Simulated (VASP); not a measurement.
SnGe, 4 atoms in the cell. The cell holds a slab with vacuum, 4 atoms: a = 4.338 Å, b = 4.338 Å, c = 19.054 Å, α = 90.00°, β = 90.00°, γ = 120.00°.  This cell differs from its parent crystal: layers slid over each other.

| Quantity | Value |
| --- | --- |
| Program | VASP 6.6.1 |
| Task | single point |
| Functional | PBE |
| Dispersion | D3(BJ) |
| Potentials or basis | VASP PAW PBE potentials, release 64 (Ge_d, Sn_d) |
| Cutoff | 410 eV |
| k mesh | 9 × 9 × 1 |
| Occupations | gaussian, width 0.05 eV |
| Spin | no spin polarisation |
| Dipole correction | yes |
| Further INCAR settings | ALGO = Normal; EDIFF = 1e-06; NBANDS = 36; NELMDL = -8 |

Potentials or basis: VASP PAW PBE potentials, release 64 (Ge_d, Sn_d).

The run is started by

```console
$ cat potpaw_PBE.64/Ge_d/POTCAR potpaw_PBE.64/Sn_d/POTCAR > POTCAR
$ mpirun -np 1 vasp_std > vasp.out
```

Hardware: 1 thread of Oxide Virtual Turin-like Processor, with other jobs on the host.

Estimate the wall time of this run.

Wall time 12 min on 1 thread of Oxide Virtual Turin-like Processor (shared host), peak memory 0.47 GiB. Counts: scf iterations 24, k points 41.
